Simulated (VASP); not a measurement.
Write the native input for VASP 6.6.1 that does the following.

| Quantity | Value |
| --- | --- |
| Task | single point |
| Functional | PBE |
| Dispersion | D3(BJ) |
| Potentials or basis | VASP PAW PBE potentials, release 64 (Ge_d, Se) |
| Cutoff | 410 eV |
| k mesh | 7 × 6 × 1 |
| Occupations | gaussian, width 0.05 eV |
| Spin | no spin polarisation |
| Dipole correction | yes |
| Further INCAR settings | ALGO = Normal; EDIFF = 1e-06; NBANDS = 50; NELMDL = -8 |

The structure of GeSe lies in POSCAR:

```
GeSe
1.0
    3.9628572280      0.0000000000      0.0000000000
    0.0000000000      4.2334887882      0.0000000000
    0.0000000000      0.0000000000     22.7020386068
Ge Se
4 4
Direct
    0.7500000000      0.5989648957      0.2021365151
    0.2500000000      0.0989648957      0.3088757118
    1.7500000000      1.5989648957      0.4801300210
    1.2500000000      1.0989648957      0.5868692177
    0.2500000000      0.0174857412      0.1982200840
    0.7500000000      0.5174857412      0.3127921429
    1.2500000000      1.0174857412      0.4762135899
    1.7500000000      1.5174857412      0.5907856488
```

One way to write it, as run:

INCAR

```
PREC = Accurate
ENCUT = 410
EDIFF = 1E-6
ISMEAR = 0
SIGMA = 0.05
LREAL = False
LASPH = True
NELM = 120
ALGO = Normal
ISIF = 2
LWAVE = False
LCHARG = False
LDIPOL = True
IDIPOL = 3
DIPOL = 0.5 0.5 0.395
GGA = PE
IVDW = 12
NBANDS = 50
GGA_COMPAT = False
NELMDL = -8
```

KPOINTS

```
Automatic mesh
0
Gamma
  7 6 1
```

Potentials or basis: VASP PAW PBE potentials, release 64 (Ge_d, Se).

Run with:

```console
$ cat potpaw_PBE.64/Ge_d/POTCAR potpaw_PBE.64/Se/POTCAR > POTCAR
$ mpirun -np 1 vasp_std > vasp.out
```

Results of the run:

* Largest force: 0.210 eV/Å
* Band gap on the k mesh: 1.24 eV (least direct gap 1.55 eV)
* Dispersion energy per atom: -0.275 eV

Wall time 9.6 min on 1 thread of Oxide Virtual Turin-like Processor (shared host), peak memory 0.4 GiB.
